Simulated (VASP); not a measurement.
# GaP (F-43m) in VASP: single point with r2SCAN+rVV10

Aim: the single point of GaP with r2SCAN+rVV10.

Program: VASP 6.6.1. These are calculated values, not measurements. Logs are shortened: lines on timing, memory, paths and dates and some standing lists are left out, and cuts for length are marked.

### Step 1. The cell of the first run

It takes space group F-43m (No. 216, cubic). The conventional cell has a = 5.437 Å, b = 5.437 Å, c = 5.437 Å, α = 90.00°, β = 90.00°, γ = 90.00°. Within 3.1 Å of Ga (site symmetry -43m) lie 4 P at 2.35 Å. Within 3.1 Å of P (site symmetry -43m) lie 4 Ga at 2.35 Å.

### Step 2. Single point, r2SCAN+rVV10

File POSCAR:

```
GaP
1.0
    0.0000000000      2.7182977924      2.7182977924
    2.7182977924      0.0000000000      2.7182977924
    2.7182977924      2.7182977924      0.0000000000
Ga P
1 1
Direct
    0.0000000000      0.0000000000      0.0000000000
    0.2500000000      0.2500000000      0.2500000000
```

File INCAR.step1:

```
ALGO     = Normal         # electronic algorithm
EDIFF    = 1E-5           # SCF threshold, eV
ENCUT    = 550            # plane-wave cutoff, eV
GGA      = PE             # functional
GGA_COMPAT= F            
ISMEAR   = 0              # smearing method
LASPH    = T              # aspherical terms in the spheres
LCHARG   = F              # write CHGCAR
LREAL    = F              # projectors in reciprocal space
LWAVE    = T              # write WAVECAR
NBANDS   = 16             # bands
NELM     = 120            # most SCF steps
PREC     = Accurate       # precision mode
SIGMA    = 0.02           # smearing width, eV
```

File INCAR.step2:

```
ALGO     = Normal         # electronic algorithm
BPARAM   = 11.95        
CPARAM   = 0.0093       
EDIFF    = 1E-6           # SCF threshold, eV
ENCUT    = 550            # plane-wave cutoff, eV
GGA_COMPAT= F            
ISIF     = 2              # what is computed and relaxed
ISMEAR   = 0              # smearing method
ISTART   = 1            
IVDW_NL  = 2            
LASPH    = T              # aspherical terms in the spheres
LCHARG   = F              # write CHGCAR
LMIXTAU  = T            
LREAL    = F              # projectors in reciprocal space
LUSE_VDW = T            
LWAVE    = F              # write WAVECAR
METAGGA  = R2SCAN         # meta-GGA
NBANDS   = 16             # bands
NELM     = 120            # most SCF steps
PREC     = Accurate       # precision mode
SIGMA    = 0.02           # smearing width, eV
```

File KPOINTS:

```
k-points
0
Gamma
  10 10 10
```

Potentials or basis: VASP PAW PBE potentials, release 64 (Ga_d, P).

Run with:

```sh
cat potpaw_PBE.64/Ga_d/POTCAR potpaw_PBE.64/P/POTCAR > POTCAR
cp INCAR.step1 INCAR
mpirun -np 1 vasp_std > vasp.out
cp INCAR.step2 INCAR
mpirun -np 1 vasp_std > vasp.out
```

OUTCAR:

```text
BPARAM = 11.95
   EDIFF = 1E-6
   ENCUT = 550
   ISIF = 2
   ISMEAR = 0
   ISTART = 1
   IVDW_NL = 2
   LASPH = T
   LREAL = F
   METAGGA = R2SCAN
   NELM = 120
   PREC = Accurate

 ion  position               nearest neighbor table
   1  0.000  0.000  0.000-   2 2.35   2 2.35   2 2.35   2 2.35
   2  0.250  0.250  0.250-   1 2.35   1 2.35   1 2.35   1 2.35

  LATTYP: Found a face centered cubic cell.
 ALAT       =     5.4365955848

  Lattice vectors:

 A1 = (   0.0000000000,   2.7182977924,   2.7182977924)
 A2 = (   2.7182977924,   0.0000000000,   2.7182977924)
 A3 = (   2.7182977924,   2.7182977924,   0.0000000000)

Analysis of symmetry for initial positions (statically):
=====================================================================
 Subroutine PRICEL returns:
 Original cell was already a primitive cell.

 Routine SETGRP: Setting up the symmetry group for a
 face centered cubic supercell.

 Subroutine GETGRP returns: Found 24 space group operations
 (whereof 24 operations were pure point group operations)
 out of a pool of 48 trial point group operations.

The static configuration has the point symmetry T_d .

Analysis of symmetry for dynamics (positions and initial velocities):
=====================================================================
 Subroutine PRICEL returns:
 Original cell was already a primitive cell.

 Routine SETGRP: Setting up the symmetry group for a
 face centered cubic supercell.

 Subroutine GETGRP returns: Found 24 space group operations
 (whereof 24 operations were pure point group operations)
 out of a pool of 48 trial point group operations.

The dynamic configuration has the point symmetry T_d .

 Subroutine INISYM returns: Found 24 space group operations
 (whereof 24 operations are pure point group operations),
 and found     1 'primitive' translations

----------------------------------------------------------------------------------------

                                     Primitive cell

  volume of cell :      40.1718

  direct lattice vectors                    reciprocal lattice vectors
     0.000000000  2.718297792  2.718297792    -0.183938640  0.183938640  0.183938640
     2.718297792  0.000000000  2.718297792     0.183938640 -0.183938640  0.183938640
     2.718297792  2.718297792  0.000000000     0.183938640  0.183938640 -0.183938640

  length of vectors
     3.844253605  3.844253605  3.844253605     0.318591071  0.318591071  0.318591071

  position of ions in fractional coordinates (direct lattice)
     0.000000000  0.000000000  0.000000000
     0.250000000  0.250000000  0.250000000

  ion indices of the primitive-cell ions
   primitive index   ion index
                 1           1
                 2           2

----------------------------------------------------------------------------------------

 KPOINTS: k-points

Automatic generation of k-mesh.
 Grid dimensions read from file:
 generate k-points for:   10   10   10

 Generating k-lattice:

  Cartesian coordinates                     Fractional coordinates (reciprocal lattice)
    -0.018393864  0.018393864  0.018393864     0.100000000  0.000000000  0.000000000
     0.018393864 -0.018393864  0.018393864     0.000000000  0.100000000  0.000000000
     0.018393864  0.018393864 -0.018393864     0.000000000  0.000000000  0.100000000

  Length of vectors
     0.031859107  0.031859107  0.031859107

  Shift w.r.t. Gamma in fractional coordinates (k-lattice)
     0.000000000  0.000000000  0.000000000

 Subroutine IBZKPT returns following result:
 ===========================================

 Found     47 irreducible k-points:

 Following reciprocal coordinates:
            Coordinates               Weight
  0.000000  0.000000  0.000000      1.000000
  0.100000  0.000000  0.000000      8.000000
  0.200000  0.000000  0.000000      8.000000
  0.300000  0.000000  0.000000      8.000000
  0.400000  0.000000  0.000000      8.000000
  0.500000  0.000000  0.000000      4.000000
[... 16 lines left out ...]
  0.300000  0.300000  0.000000      6.000000
  0.400000  0.300000  0.000000     24.000000
 [... further k-points ...]
   k-points           NKPTS =     47   k-points in BZ     NKDIM =     47   number of bands    NBANDS=     16
   number of dos      NEDOS =    301   number of ions     NIONS =      2
   total plane-waves  NPLWV =  27000
   dimension x,y,z NGX =    30 NGY =   30 NGZ =   30
   dimension x,y,z NGXF=    60 NGYF=   60 NGZF=   60
   ions per type =               1   1
   NGX,Y,Z   is equivalent  to a cutoff of  12.97, 12.97, 12.97 a.u.
   NGXF,Y,Z  is equivalent  to a cutoff of  25.95, 25.95, 25.95 a.u.
 SYSTEM =  unknown system
   PREC   = accura    normal or accurate (medium, high low for compatibility)
   ISTART =      1    job   : 0-new  1-cont  2-samecut
   ICHARG =      0    charge: 1-file 2-atom 10-const
   ISPIN  =      1    spin polarized calculation?
   LNONCOLLINEAR =      F non collinear calculations
   LSORBIT =      F    spin-orbit coupling
   LASPH  =      T    aspherical Exc in radial PAW
   ENCUT  =  550.0 eV  40.42 Ry    6.36 a.u.   7.35  7.35  7.35*2*pi/ulx,y,z
   NELM   =    120;   NELMIN=  2; NELMDL=  0     # of ELM steps
   EDIFF  = 0.1E-05   stopping-criterion for ELM
   LREAL  =      F    real-space projection
   EDIFFG = 0.1E-04   stopping-criterion for IOM
   NSW    =      0    number of steps for IOM
   IBRION =     -1    ionic relax: 0-MD 1-quasi-New 2-CG
   NFREE  =      0    steps in history (QN), initial steepest desc. (CG)
   ISIF   =      2    stress and relaxation
   ISYM   =      2    0-nonsym 1-usesym 2-fastsym
   POTIM  = 0.5000    time-step for ionic-motion
   TEBEG  =    0.0;   TEEND  =   0.0 temperature during run
   PSTRESS=    0.0 pullay stress
   NELECT =      18.0000    total number of electrons
   NUPDOWN=      -1.0000    fix difference up-down
   EMIN   =  10.00;   EMAX   =-10.00  energy-range for DOS
   EFERMI =   0.00;   METHOD = LEGACY
   ISMEAR =     0;   SIGMA  =   0.02  broadening in eV -4-tet -1-fermi 0-gaus
   EFERMI_NEDOS =   21; number of points for ismear=-14 and -15
   IALGO  =     38    algorithm
   IMIX   =      4    mixing-type and parameters
     AMIX     =   0.40;   BMIX     =  1.00
     AMIX_MAG =   1.60;   BMIX_MAG =  1.00
  volume/ion in A,a.u.               =      20.09       135.55
  Fermi-wavevector in a.u.,A,eV,Ry     =   1.252733  2.367323 21.352178  1.569341
  Thomas-Fermi vector in A             =   2.386620
   LORBIT       =      0    0 simple, 1 ext, 2 COOP (PROOUT), +10 PAW based schemes
   METAGGA = R2SCAN    functional components
   LHFCALC =     F    Hartree Fock is set to
   AEXX    =    0.0000 exact exchange contribution
   IVDW_NL    =     2    kernel type
   BPARAM     =11.9500
   IVDW    =     0    specifies the selected vdW correction
   LEPSILON=     F    determine dielectric tensor
   LRPA    =     F    only Hartree local field effects (RPA)
 non-spin polarized calculation
 Gauss-broadening in eV      SIGMA  =   0.02
  energy-cutoff  :      550.00
  volume of cell :       40.17
 maximum number of plane-waves:      1243
 NGX is ok and might be reduce to    30

 number of electron      17.9999987 magnetization

 Free energy of the ion-electron system (eV)
  ---------------------------------------------------
  ext. energy  EPLUGINS =         0.00000000
  ---------------------------------------------------
  free energy    TOTEN  =       -20.95111454 eV

  energy without entropy =      -20.95111454  energy(sigma->0) =      -20.95111454

 E-fermi :   4.6356     XC(G=0): -10.6405

 val. band max:        4.5329735608   @ k =   0.0000   0.0000   0.0000
 cond. band min:       6.3394919355   @ k =   0.4000   0.4000   0.0000
 fundamental gap:      1.8065183747
 Fermi energy:         4.6355535507

 k-point     1 :       0.0000    0.0000    0.0000
  band No.  band energies     occupation
      1     -10.4540      2.00000
      2     -10.4540      2.00000
      3     -10.4540      2.00000
      4     -10.3375      2.00000
      5     -10.3375      2.00000
      6      -8.5588      2.00000
[... 8 lines left out ...]
     15      14.8051      0.00000
     16      14.8051      0.00000

 k-point     2 :       0.1000    0.0000    0.0000
  band No.  band energies     occupation
      1     -10.4653      2.00000
      2     -10.4506      2.00000
      3     -10.4506      2.00000
      4     -10.3376      2.00000
      5     -10.3376      2.00000
      6      -8.4196      2.00000
[... 8 lines left out ...]
     15      14.3232      0.00000
     16      14.5853      0.00000

 k-point     3 :       0.2000    0.0000    0.0000
  band No.  band energies     occupation
      1     -10.4922      2.00000
      2     -10.4422      2.00000
      3     -10.4422      2.00000
      4     -10.3370      2.00000
      5     -10.3370      2.00000
      6      -8.0176      2.00000
[... 8 lines left out ...]
     15      13.8895      0.00000
     16      15.2419      0.00000

 k-point     4 :       0.3000    0.0000    0.0000
  band No.  band energies     occupation
      1     -10.5214      2.00000
      2     -10.4334      2.00000
      3     -10.4334      2.00000
      4     -10.3348      2.00000
      5     -10.3348      2.00000
      6      -7.4047      2.00000
[... 8 lines left out ...]
     15      14.3392      0.00000
     16      14.8405      0.00000
[... 324 lines left out ...]
 k-point    22 :      -0.2000    0.2000    0.0000
  band No.  band energies     occupation
      1     -10.5283      2.00000
      2     -10.4280      2.00000
      3     -10.4261      2.00000
      4     -10.3412      2.00000
      5     -10.3331      2.00000
      6      -7.1961      2.00000
[... 8 lines left out ...]
     15      16.5521      0.00000
     16      17.3655      0.00000

 k-point    23 :       0.3000    0.3000    0.0000
  band No.  band energies     occupation
      1     -10.5518      2.00000
      2     -10.4076      2.00000
      3     -10.4076      2.00000
      4     -10.3616      2.00000
      5     -10.3218      2.00000
      6      -7.0092      2.00000
[... 8 lines left out ...]
     15      16.2250      0.00000
     16      19.1215      0.00000

 k-point    24 :       0.4000    0.3000    0.0000
  band No.  band energies     occupation
      1     -10.5654      2.00000
      2     -10.4009      2.00000
      3     -10.3988      2.00000
      4     -10.3646      2.00000
      5     -10.3195      2.00000
      6      -6.4592      2.00000
[... 8 lines left out ...]
     15      16.9426      0.00000
     16      19.1035      0.00000

 [... further k-points ...]
[... 5 lines left out ...]
  --------------------------------------------------------------------------------------
  -------------------------------------------------------------------------------------
  Total       -0.0215247     -0.0215247     -0.0215247     -0.0000000      0.0000000     -0.0000000
  in kB       -0.8584727     -0.8584727     -0.8584727     -0.0000000      0.0000000     -0.0000000
  external PRESSURE =      -0.8584727 kB  Pullay stress =       0.0000000 kB

 VOLUME and BASIS-vectors are now :
 -----------------------------------------------------------------------------
  energy-cutoff  :      550.00
  volume of cell :       40.17
      direct lattice vectors                 reciprocal lattice vectors
     0.000000000  2.718297792  2.718297792    -0.183938640  0.183938640  0.183938640
     2.718297792  0.000000000  2.718297792     0.183938640 -0.183938640  0.183938640
     2.718297792  2.718297792  0.000000000     0.183938640  0.183938640 -0.183938640

 POSITION                                       TOTAL-FORCE (eV/Angst)
 -----------------------------------------------------------------------------------
      0.00000      0.00000      0.00000         0.000000     -0.000000      0.000000
      1.35915      1.35915      1.35915        -0.000000      0.000000     -0.000000
 -----------------------------------------------------------------------------------
    total drift:                               -0.000002     -0.000002     -0.000002

  FREE ENERGIE OF THE ION-ELECTRON SYSTEM (eV)
  ---------------------------------------------------
  free  energy   TOTEN  =       -20.9511145368 eV

  energy  without entropy=      -20.9511145368  energy(sigma->0) =      -20.95111454
```

It took 3 min on 1 thread of Intel Xeon 8481C, shared host; peak memory 0.3 GiB.

What came out:

* Free energy: -20.9511 eV
* Pressure: -0.1 GPa
* Band gap on the k mesh: 1.81 eV (least direct gap 2.39 eV)

Levels at points of the mesh, in eV from the valence-band top:
```csv
k point,band 6,band 7,band 8,band 9,band 10,band 11,band 12,band 13
"(0.00, 0.00, 0.00)",-13.09,0.00,0.00,0.00,2.39,4.18,4.18,4.18
"(0.50, 0.00, 0.00)",-10.90,-6.91,-1.18,-1.18,2.04,5.03,5.03,8.77
"(0.50, 0.50, 0.00)",-9.95,-7.00,-2.84,-2.84,1.84,2.06,11.41,11.41
```

Caveat: the PAW data sets were made with another functional, which shifts forces and pressure a little. A k mesh can miss the band edges.
